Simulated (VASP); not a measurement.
A run of VASP 6.6.1 is set up as follows.

POSCAR

```
BN
1.0
    0.0000000000      1.7851977116      1.7851977116
    1.7851977116      0.0000000000      1.7851977116
    1.7851977116      1.7851977116      0.0000000000
B N
1 1
Direct
    0.0000000000      0.0000000000      0.0000000000
    0.2500000000      0.2500000000      0.2500000000
```

The input INCAR.step1:

```
PREC = Accurate
ENCUT = 660
ISMEAR = 0
SIGMA = 0.02
LREAL = F
LASPH = T
NELM = 120
NBANDS = 11
GGA = PE
ALGO = Normal
EDIFF = 1E-5
LWAVE = T
LCHARG = F
GGA_COMPAT = F
```

Contents of INCAR.step2:

```
PREC = Accurate
ENCUT = 660
EDIFF = 1E-6
ISMEAR = 0
SIGMA = 0.02
LREAL = F
LASPH = T
NELM = 120
ALGO = Normal
ISIF = 2
LWAVE = F
LCHARG = F
METAGGA = R2SCAN
LMIXTAU = T
LUSE_VDW = T
IVDW_NL = 2
BPARAM = 11.95
CPARAM = 0.0093
NBANDS = 11
ISTART = 1
GGA_COMPAT = F
```

Contents of KPOINTS:

```
regular mesh
0
Gamma
  12 12 12
```

Potentials or basis: VASP PAW PBE potentials, release 64 (B, N).

Command:

```sh
$ cat potpaw_PBE.64/B/POTCAR potpaw_PBE.64/N/POTCAR > POTCAR
$ cp INCAR.step1 INCAR
$ mpirun -np 1 vasp_std > vasp.out
$ cp INCAR.step2 INCAR
$ mpirun -np 1 vasp_std > vasp.out
```

What does it give for the pressure?

14.1 GPa.

What does it give for the band gap on the k mesh?

4.98 eV (least direct gap 9.70 eV).

Caveat: the cell stands under pressure; the PAW data sets were made with another functional, which shifts forces and pressure a little. r2SCAN opens gaps a little over a GGA but as a rule still falls short of measured ones.

The VASP run behind this (2 atoms in its input) needed 68 s (wall time) on one MPI rank of Intel Xeon (Emerald Rapids). The host was shared, so the time is rough.
